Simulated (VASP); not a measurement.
# MnHg (Pm-3m) in VASP: further runs

The runs below take MnHg through single point, with PBE.

Everything below comes from runs of VASP 6.6.1. Logs are shortened: lines on timing, memory, paths and dates and some standing lists are left out, and cuts for length are marked.

## 1. The cell of the first run

It takes space group Pm-3m (No. 221, cubic). Conventional cell: a = 3.315 Å, b = 3.315 Å, c = 3.315 Å, α = 90.00°, β = 90.00°, γ = 90.00°. Within 3.8 Å of Mn (site symmetry m-3m) lie 8 Hg at 2.87 Å and 6 Mn at 3.31 to 3.32 Å. Within 3.8 Å of Hg (site symmetry m-3m) lie 8 Mn at 2.87 Å and 6 Hg at 3.31 Å.

## 2. Single point, PBE

INCAR reads:

```
PREC = Accurate
ENCUT = 520
EDIFF = 1E-6
ISMEAR = -1
SIGMA = 0.1
LREAL = False
LASPH = True
NELM = 100
ALGO = Normal
ISIF = 2
LWAVE = False
LCHARG = False
GGA = PE
NBANDS = 33
```

KPOINTS reads:

```
Automatic mesh
0
Gamma
  9 9 9
```

POSCAR reads:

```
MnHg
1.0
    3.3150000000      3.3150000000      0.0000000000
    3.3150000000      0.0000000000      3.3150000000
    3.3150000000      0.0000000000     -3.3150000000
Mn Hg
2 2
Direct
    0.5000000000      0.2500000000      0.7500000000
    0.5000000000      0.7500000000      0.2500000000
    0.0000000000      0.0000000000      0.0000000000
    0.0000000000      0.5000000000      0.5000000000
```

Potentials or basis: VASP PAW PBE potentials, release 64 (Mn_pv, Hg).

The run is started by

```console
$ cat potpaw_PBE.64/Mn_pv/POTCAR potpaw_PBE.64/Hg/POTCAR > POTCAR
$ mpirun -np 1 vasp_std > vasp.out
```

OUTCAR:

```text
PREC = Accurate
   ENCUT = 520
   EDIFF = 1E-6
   ISMEAR = -1
   LREAL = False
   LASPH = True
   NELM = 100
   ISIF = 2
   GGA = PE

 ion  position               nearest neighbor table
   1  0.500  0.250  0.750-   3 2.87   4 2.87   3 2.87   4 2.87   3 2.87   4 2.87   3 2.87   4 2.87

   2  0.500  0.750  0.250-   3 2.87   4 2.87   3 2.87   4 2.87   4 2.87   3 2.87   4 2.87   3 2.87

   3  0.000  0.000  0.000-   1 2.87   2 2.87   1 2.87   2 2.87   2 2.87   1 2.87   2 2.87   1 2.87
                             4 3.31   4 3.31   4 3.31   4 3.31   4 3.31   4 3.31
   4  0.000  0.500  0.500-   1 2.87   2 2.87   1 2.87   2 2.87   1 2.87   2 2.87   1 2.87   2 2.87
                             3 3.31   3 3.31   3 3.31   3 3.31   3 3.31   3 3.31

  LATTYP: Found a face centered cubic cell.
 ALAT       =     6.6300000000

  Lattice vectors:

 A1 = (   3.3150000000,   3.3150000000,   0.0000000000)
 A2 = (   3.3150000000,   0.0000000000,  -3.3150000000)
 A3 = (   0.0000000000,   3.3150000000,  -3.3150000000)

Analysis of symmetry for initial positions (statically):
=====================================================================
 Subroutine PRICEL returns following result:

  LATTYP: Found a simple cubic cell.
 ALAT       =     3.3150000000

  Lattice vectors:

 A1 = (   0.0000000000,   3.3150000000,   0.0000000000)
 A2 = (   0.0000000000,   0.0000000000,   3.3150000000)
 A3 = (   3.3150000000,   0.0000000000,   0.0000000000)

   2 primitive cells build up your supercell.

 Routine SETGRP: Setting up the symmetry group for a
 face centered cubic supercell.

 Subroutine GETGRP returns: Found 48 space group operations
 (whereof 48 operations were pure point group operations)
 out of a pool of 48 trial point group operations.

The static configuration has the point symmetry O_h .

Analysis of symmetry for dynamics (positions and initial velocities):
=====================================================================
 Subroutine PRICEL returns following result:

  LATTYP: Found a simple cubic cell.
 ALAT       =     3.3150000000

  Lattice vectors:

 A1 = (   0.0000000000,   3.3150000000,   0.0000000000)
 A2 = (   0.0000000000,   0.0000000000,   3.3150000000)
 A3 = (   3.3150000000,   0.0000000000,   0.0000000000)

   2 primitive cells build up your supercell.

 Routine SETGRP: Setting up the symmetry group for a
 face centered cubic supercell.

 Subroutine GETGRP returns: Found 48 space group operations
 (whereof 48 operations were pure point group operations)
 out of a pool of 48 trial point group operations.

The dynamic configuration has the point symmetry O_h .

 Subroutine INISYM returns: Found 48 space group operations
 (whereof 48 operations are pure point group operations),
 and found     2 'primitive' translations

----------------------------------------------------------------------------------------

                                     Primitive cell

  volume of cell :      36.4293

  direct lattice vectors                    reciprocal lattice vectors
     0.000000000  3.315000000  0.000000000     0.000000000  0.301659125  0.000000000
     0.000000000  0.000000000  3.315000000     0.000000000  0.000000000  0.301659125
     3.315000000  0.000000000  0.000000000     0.301659125  0.000000000  0.000000000

  length of vectors
     3.315000000  3.315000000  3.315000000     0.301659125  0.301659125  0.301659125

  position of ions in fractional coordinates (direct lattice)
     0.500000000  0.500000000  0.500000000
     0.000000000  0.000000000  0.000000000

  ion indices of the primitive-cell ions
   primitive index   ion index
                 1           1
                 2           3

----------------------------------------------------------------------------------------

 KPOINTS: Automatic mesh

Automatic generation of k-mesh.
 Grid dimensions read from file:
 generate k-points for:    9    9    9

 Generating k-lattice:

  Cartesian coordinates                     Fractional coordinates (reciprocal lattice)
     0.000000000  0.033517681  0.000000000     0.111111111  0.000000000  0.000000000
     0.016758840 -0.016758840  0.016758840     0.000000000  0.111111111  0.000000000
     0.016758840 -0.016758840 -0.016758840     0.000000000  0.000000000  0.111111111

  Length of vectors
     0.033517681  0.029027163  0.029027163

  Shift w.r.t. Gamma in fractional coordinates (k-lattice)
     0.000000000  0.000000000  0.000000000

 Subroutine IBZKPT returns following result:
 ===========================================

 Found     35 irreducible k-points:

 Following reciprocal coordinates:
            Coordinates               Weight
  0.000000  0.000000  0.000000      1.000000
  0.111111  0.000000  0.000000      6.000000
  0.222222  0.000000  0.000000      6.000000
  0.333333  0.000000  0.000000      6.000000
  0.444444  0.000000  0.000000      6.000000
  0.000000  0.111111  0.000000      8.000000
[... 16 lines left out ...]
  0.222222  0.444444  0.000000     12.000000
 -0.444444  0.444444  0.000000     24.000000
 [... further k-points ...]
   k-points           NKPTS =     35   k-points in BZ     NKDIM =     35   number of bands    NBANDS=     33
   number of dos      NEDOS =    301   number of ions     NIONS =      4
   total plane-waves  NPLWV =  46656
   dimension x,y,z NGX =    36 NGY =   36 NGZ =   36
   dimension x,y,z NGXF=    72 NGYF=   72 NGZF=   72
   ions per type =               2   2
   NGX,Y,Z   is equivalent  to a cutoff of  12.77, 12.77, 12.77 a.u.
   NGXF,Y,Z  is equivalent  to a cutoff of  25.53, 25.53, 25.53 a.u.
 SYSTEM =  unknown system
   PREC   = accura    normal or accurate (medium, high low for compatibility)
   ISTART =      0    job   : 0-new  1-cont  2-samecut
   ICHARG =      2    charge: 1-file 2-atom 10-const
   ISPIN  =      1    spin polarized calculation?
   LNONCOLLINEAR =      F non collinear calculations
   LSORBIT =      F    spin-orbit coupling
   LASPH  =      T    aspherical Exc in radial PAW
   ENCUT  =  520.0 eV  38.22 Ry    6.18 a.u.   8.72  8.72  8.72*2*pi/ulx,y,z
   NELM   =    100;   NELMIN=  2; NELMDL= -5     # of ELM steps
   EDIFF  = 0.1E-05   stopping-criterion for ELM
   LREAL  =      F    real-space projection
   EDIFFG = 0.1E-04   stopping-criterion for IOM
   NSW    =      0    number of steps for IOM
   IBRION =     -1    ionic relax: 0-MD 1-quasi-New 2-CG
   NFREE  =      0    steps in history (QN), initial steepest desc. (CG)
   ISIF   =      2    stress and relaxation
   ISYM   =      2    0-nonsym 1-usesym 2-fastsym
   POTIM  = 0.5000    time-step for ionic-motion
   TEBEG  =    0.0;   TEEND  =   0.0 temperature during run
   PSTRESS=    0.0 pullay stress
   NELECT =      50.0000    total number of electrons
   NUPDOWN=      -1.0000    fix difference up-down
   EMIN   =  10.00;   EMAX   =-10.00  energy-range for DOS
   EFERMI =   0.00;   METHOD = LEGACY
   ISMEAR =    -1;   SIGMA  =   0.10  broadening in eV -4-tet -1-fermi 0-gaus
   EFERMI_NEDOS =   21; number of points for ismear=-14 and -15
   IALGO  =     38    algorithm
   IMIX   =      4    mixing-type and parameters
     AMIX     =   0.40;   BMIX     =  1.00
     AMIX_MAG =   1.60;   BMIX_MAG =  1.00
  volume/ion in A,a.u.               =      18.21       122.92
  Fermi-wavevector in a.u.,A,eV,Ry     =   1.444014  2.728790 28.370534  2.085175
  Thomas-Fermi vector in A             =   2.562356
   LORBIT       =      0    0 simple, 1 ext, 2 COOP (PROOUT), +10 PAW based schemes
   GGA     = PE    functional components
   LHFCALC =     F    Hartree Fock is set to
   AEXX    =    0.0000 exact exchange contribution
   IVDW    =     0    specifies the selected vdW correction
   LEPSILON=     F    determine dielectric tensor
   LRPA    =     F    only Hartree local field effects (RPA)
 non-spin polarized calculation
  energy-cutoff  :      520.00
  volume of cell :       72.86
 maximum number of plane-waves:      1980
   NGX = 17   NGY = 17   NGZ = 17

 number of electron      49.9999994 magnetization

 Free energy of the ion-electron system (eV)
  ---------------------------------------------------
  ext. energy  EPLUGINS =         0.00000000
  ---------------------------------------------------
  free energy    TOTEN  =       -14.23175002 eV

  energy without entropy =      -13.86817878  energy(sigma->0) =      -14.04996440

 E-fermi :   4.7504     XC(G=0): -11.7295

 val. band max:        4.7420316528   @ k =  -0.4444   0.4444   0.0000
 cond. band min:       4.7563330117   @ k =  -0.4444   0.3333   0.0000
 fundamental gap:      0.0143013588
 Fermi energy:         4.7504078472

 k-point     1 :       0.0000    0.0000    0.0000
  band No.  band energies     occupation
      1     -42.8814      2.00000
      2     -42.8814      2.00000
      3     -42.8814      2.00000
      4     -42.8667      2.00000
      5     -42.8667      2.00000
      6     -42.8667      2.00000
[... 25 lines left out ...]
     32      10.5570      0.00000
     33      10.5570      0.00000

 k-point     2 :       0.1111    0.0000    0.0000
  band No.  band energies     occupation
      1     -42.8815      2.00000
      2     -42.8815      2.00000
      3     -42.8794      2.00000
      4     -42.8688      2.00000
      5     -42.8666      2.00000
      6     -42.8666      2.00000
[... 25 lines left out ...]
     32       9.8129      0.00000
     33      10.6754      0.00000

 k-point     3 :       0.2222    0.0000    0.0000
  band No.  band energies     occupation
      1     -42.8819      2.00000
      2     -42.8819      2.00000
      3     -42.8743      2.00000
      4     -42.8741      2.00000
      5     -42.8663      2.00000
      6     -42.8663      2.00000
[... 25 lines left out ...]
     32       9.3329      0.00000
     33      11.9942      0.00000

 k-point     4 :       0.3333    0.0000    0.0000
  band No.  band energies     occupation
      1     -42.8823      2.00000
      2     -42.8823      2.00000
      3     -42.8801      2.00000
      4     -42.8684      2.00000
      5     -42.8659      2.00000
      6     -42.8659      2.00000
[... 673 lines left out ...]
     32       9.0231      0.00000
     33      10.2724      0.00000

 k-point    23 :       0.2222    0.4444    0.0000
  band No.  band energies     occupation
      1     -42.8825      2.00000
      2     -42.8749      2.00000
      3     -42.8747      2.00000
      4     -42.8737      2.00000
      5     -42.8733      2.00000
      6     -42.8657      2.00000
[... 25 lines left out ...]
     32       9.4205      0.00000
     33      11.4926      0.00000

 k-point    24 :      -0.4444    0.4444    0.0000
  band No.  band energies     occupation
      1     -42.8787      2.00000
      2     -42.8760      2.00000
      3     -42.8757      2.00000
      4     -42.8724      2.00000
      5     -42.8724      2.00000
      6     -42.8696      2.00000
[... 25 lines left out ...]
     32       9.4522      0.00000
     33      10.4051      0.00000

 [... further k-points ...]
[... 5 lines left out ...]
  --------------------------------------------------------------------------------------
  -------------------------------------------------------------------------------------
  Total       -6.2677052     -6.2677052     -6.2677052     -0.0000000      0.0000000     -0.0000000
  in kB     -137.8283487   -137.8283487   -137.8283487     -0.0000000      0.0000000     -0.0000000
  external PRESSURE =    -137.8283487 kB  Pullay stress =       0.0000000 kB

 VOLUME and BASIS-vectors are now :
 -----------------------------------------------------------------------------
  energy-cutoff  :      520.00
  volume of cell :       72.86
      direct lattice vectors                 reciprocal lattice vectors
     3.315000000  3.315000000  0.000000000     0.000000000  0.301659125  0.000000000
     3.315000000  0.000000000  3.315000000     0.150829563 -0.150829563  0.150829563
     3.315000000  0.000000000 -3.315000000     0.150829563 -0.150829563 -0.150829563

 POSITION                                       TOTAL-FORCE (eV/Angst)
 -----------------------------------------------------------------------------------
      4.97250      1.65750     -1.65750        -0.000000     -0.000000      0.000000
      4.97250      1.65750      1.65750         0.000000     -0.000000     -0.000000
      0.00000      0.00000      0.00000        -0.000000      0.000000     -0.000000
      3.31500      0.00000      0.00000        -0.000000      0.000000     -0.000000
 -----------------------------------------------------------------------------------
    total drift:                                0.000000      0.000000     -0.000000

  FREE ENERGIE OF THE ION-ELECTRON SYSTEM (eV)
  ---------------------------------------------------
  free  energy   TOTEN  =       -14.2317500222 eV

  energy  without entropy=      -13.8681787834  energy(sigma->0) =      -14.04996440
```

Run time: 30 s. Hardware: 1 thread of Intel Xeon 6975P-C (Granite Rapids), shared host; peak memory 0.24 GiB.

Results:

- Free energy: -14.2318 eV
- Pressure: -13.8 GPa
- Band gap on the k mesh: zero (bands 25 and 26 overlap by 0.39 eV)

Levels at points of the mesh, in eV from the Fermi level:
```csv
k point,band 23,band 24,band 25,band 26,band 27,band 28
"(0.00, 0.00, 0.00)",0.29,0.29,0.29,0.51,0.51,1.00
```

Caveat: the cell stands under tension; spin-orbit coupling is left out, which moves the levels of the heavy elements; the run has no spin polarisation. Spin polarisation is off, so any magnetic state and its effect on volume and gap are missing.

## 3. Single point, PBE, collinear spin, ferromagnetic start

INCAR reads:

```
  PREC = Accurate
  ENCUT = 520
  EDIFF = 1E-6
  ISMEAR = -1
  SIGMA = 0.1
  LREAL = F
  LASPH = T
  NELM = 150
  ALGO = Normal
  ISIF = 2
  LWAVE = F
  LCHARG = T
  ISPIN = 2
  MAGMOM = 4 4 0 0
  LORBIT = 11
  LMAXMIX = 4
  GGA = PE
  LELF = T
  LVHAR = T
  NBANDS = 37
```

KPOINTS is that of step 2.

POSCAR is that of step 2.

Potentials or basis: VASP PAW PBE potentials, release 64 (Mn_pv, Hg).

The run is started by

```console
$ cat potpaw_PBE.64/Mn_pv/POTCAR potpaw_PBE.64/Hg/POTCAR > POTCAR
$ mpirun -np 1 vasp_std > vasp.out
```

OUTCAR:

```text
PREC = Accurate
   ENCUT = 520
   EDIFF = 1E-6
   ISMEAR = -1
   LREAL = F
   LASPH = T
   NELM = 150
   ISIF = 2
   ISPIN = 2
   LORBIT = 11
   GGA = PE

 ion  position               nearest neighbor table
   1  0.500  0.250  0.750-   3 2.87   4 2.87   3 2.87   4 2.87   3 2.87   4 2.87   3 2.87   4 2.87

   2  0.500  0.750  0.250-   3 2.87   4 2.87   3 2.87   4 2.87   4 2.87   3 2.87   4 2.87   3 2.87

   3  0.000  0.000  0.000-   1 2.87   2 2.87   1 2.87   2 2.87   2 2.87   1 2.87   2 2.87   1 2.87
                             4 3.31   4 3.31   4 3.31   4 3.31   4 3.31   4 3.31
   4  0.000  0.500  0.500-   1 2.87   2 2.87   1 2.87   2 2.87   1 2.87   2 2.87   1 2.87   2 2.87
                             3 3.31   3 3.31   3 3.31   3 3.31   3 3.31   3 3.31

  LATTYP: Found a face centered cubic cell.
 ALAT       =     6.6300000000

  Lattice vectors:

 A1 = (   3.3150000000,   3.3150000000,   0.0000000000)
 A2 = (   3.3150000000,   0.0000000000,  -3.3150000000)
 A3 = (   0.0000000000,   3.3150000000,  -3.3150000000)

Analysis of symmetry for initial positions (statically):
[... 2148 lines left out ...]

 [... further k-points ...]
[... 5 lines left out ...]
  --------------------------------------------------------------------------------------
  -------------------------------------------------------------------------------------
  Total        0.2963959      0.2963959      0.2963959      0.0000000     -0.0000000      0.0000000
  in kB        6.5178172      6.5178172      6.5178172      0.0000000     -0.0000000      0.0000000
  external PRESSURE =       6.5178172 kB  Pullay stress =       0.0000000 kB

 VOLUME and BASIS-vectors are now :
 -----------------------------------------------------------------------------
  energy-cutoff  :      520.00
  volume of cell :       72.86
      direct lattice vectors                 reciprocal lattice vectors
     3.315000000  3.315000000  0.000000000     0.000000000  0.301659125  0.000000000
     3.315000000  0.000000000  3.315000000     0.150829563 -0.150829563  0.150829563
     3.315000000  0.000000000 -3.315000000     0.150829563 -0.150829563 -0.150829563

 POSITION                                       TOTAL-FORCE (eV/Angst)
 -----------------------------------------------------------------------------------
      4.97250      1.65750     -1.65750         0.000000      0.000000     -0.000000
      4.97250      1.65750      1.65750        -0.000000     -0.000000      0.000000
      0.00000      0.00000      0.00000        -0.000000     -0.000000     -0.000000
      3.31500      0.00000      0.00000        -0.000000     -0.000000     -0.000000
 -----------------------------------------------------------------------------------
    total drift:                                0.000000      0.000000     -0.000000

  FREE ENERGIE OF THE ION-ELECTRON SYSTEM (eV)
  ---------------------------------------------------
  free  energy   TOTEN  =       -17.0376491618 eV

  energy  without entropy=      -16.9343724880  energy(sigma->0) =      -16.98601082

 total charge

# of ion       s       p       d       tot
------------------------------------------
    1        0.250   6.172   4.984  11.405
    2        0.250   6.172   4.984  11.405
    3        0.816   0.515   9.257  10.587
    4        0.816   0.515   9.257  10.587
--------------------------------------------------
tot          2.131  13.374  28.481  43.986

 magnetization (x)

# of ion       s       p       d       tot
------------------------------------------
    1        0.027   0.015   3.755   3.797
    2        0.027   0.015   3.755   3.797
    3       -0.044  -0.060   0.047  -0.057
    4       -0.044  -0.060   0.047  -0.057
--------------------------------------------------
tot         -0.033  -0.090   7.602   7.479
```

Run time: 68 s. Hardware: 1 thread of Intel Xeon 6975P-C (Granite Rapids), shared host; peak memory 0.32 GiB.

Results:

* Free energy: -17.0376 eV
* Pressure: 0.7 GPa
* Net moment: 7.75 μB per cell
* Site moments: Mn +3.80; Hg -0.06 μB
* Valence electrons inside the program's atomic spheres: Mn 11.40; Hg 10.59

Levels at points of the mesh, in eV from the Fermi level:
Spin up:
```tsv
k point	band 26	band 27	band 28	band 29	band 30	band 31
(0.00, 0.00, 0.00)	-1.97	-1.97	0.44	4.13	4.13	4.13
```
Spin down:
```csv
k point,band 17,band 18,band 19,band 20,band 21,band 22,band 23,band 24,band 25,band 26
"(0.00, 0.00, 0.00)",-6.50,-1.57,-1.57,-1.57,0.31,0.32,0.32,1.49,1.49,1.49
```

Caveat: spin-orbit coupling is left out, which moves the levels of the heavy elements.

(Part 1 of 2 ends here.)

The gap in the log of VASP goes by the Fermi energy; the results here count the filled bands.